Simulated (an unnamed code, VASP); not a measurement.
**One calculation of VN2, two programs**

The input INCAR:

```
PREC = Accurate
ENCUT = 520
EDIFF = 1E-7
ISMEAR = 0
SIGMA = 0.15
LREAL = F
LASPH = T
NELM = 80
ALGO = Normal
ISIF = 2
LWAVE = F
LCHARG = F
GGA = PS
NBANDS = 32
```

Contents of KPOINTS:

```
regular mesh
0
Gamma
  18 18 18
```

The input POSCAR:

```
VN2
1.0
   -2.1595087327      2.1595087327      2.3893628497
    2.1595087327     -2.1595087327      2.3893628497
    2.1595087327      2.1595087327     -2.3893628497
V N
2 4
Direct
    0.2500000000      0.2500000000      0.0000000000
    0.7500000000      0.7500000000      0.0000000000
    0.1142608421      0.6142608421      0.7285216842
    0.6142608421      0.8857391579      0.5000000000
    0.8857391579      0.3857391579      0.2714783158
    0.3857391579      0.1142608421      0.5000000000
```

Input for the unnamed code:

```yaml
crystal:
  lattice:
    - [-2.1595087327, 2.1595087327, 2.3893628497]
    - [2.1595087327, -2.1595087327, 2.3893628497]
    - [2.1595087327, 2.1595087327, -2.3893628497]
  atoms:
    - { symbol: V, position: [0.25, 0.25, 0.0] }
    - { symbol: V, position: [0.75, 0.75, 0.0] }
    - { symbol: "N", position: [0.1142608421, 0.6142608421, 0.7285216842] }
    - { symbol: "N", position: [0.6142608421, 0.8857391579, 0.5] }
    - { symbol: "N", position: [0.8857391579, 0.3857391579, 0.2714783158] }
    - { symbol: "N", position: [0.3857391579, 0.1142608421, 0.5] }
basis:
  ecutwfc: 420
kpoints:
  mp_grid: { grid: [18, 18, 18] }
hamiltonian:
  xc: pbesol
scf:
  occupations: { method: gaussian, width: 0.15 }
output:
  forces: true
  stress: true
  eigenvalues: true
```

Alike in both runs: task single point; functional PBEsol; k mesh 18 × 18 × 18; occupations gaussian, width 0.15 eV; no spin polarisation.

|  | VASP | unnamed code |
| --- | --- | --- |
| version | VASP 6.6.1 | unnamed code |
| potentials or method | VASP PAW PBE potentials, release 64 (V_sv, N) | scalar-relativistic, plane waves, PAW |
| plane-wave cutoff (eV) | 520 | 420 |
| valence electrons in the cell | 46 | 46 |

|  | VASP | unnamed code | unnamed code less VASP |
| --- | --- | --- | --- |
| gap on the k mesh at the Fermi level (eV) | none | none | - |
| pressure (GPa) | -0.3 | -1.2 | -0.87 |
| traceless stress, the component that is largest in VASP (GPa) | 16.17 | 16.50 | +0.321 |
| rms of the force components (eV/Å) | 0.034 | 0.070 | +0.0363 |

VASP's potentials were made for PBE, not for PBEsol. Atom by atom the forces differ by 0.036 eV/Å (rms over components). A gap of «none» marks a metal or a gap that the smearing closes.

Cost of the runs:

|  | unnamed code | VASP |
| --- | --- | --- |
| wall time | 14 s | not given |
| run on | 1 thread | 1 core |
| processor | Intel Xeon 6975P-C (Granite Rapids) | Intel Xeon 8259CL |
| launch command | `dft run input.yaml --threads 1 --pin off --max-ram 2560MiB --backend cpu --events-out ev --progress --plain --runs-dir out` | `mpirun -np 1 vasp_std > vasp.out` |

Each run was timed once on a host shared with other jobs, which can slow it. A time includes anything else that the run computed. The unnamed code was a development build. These times show the scale of the cost.
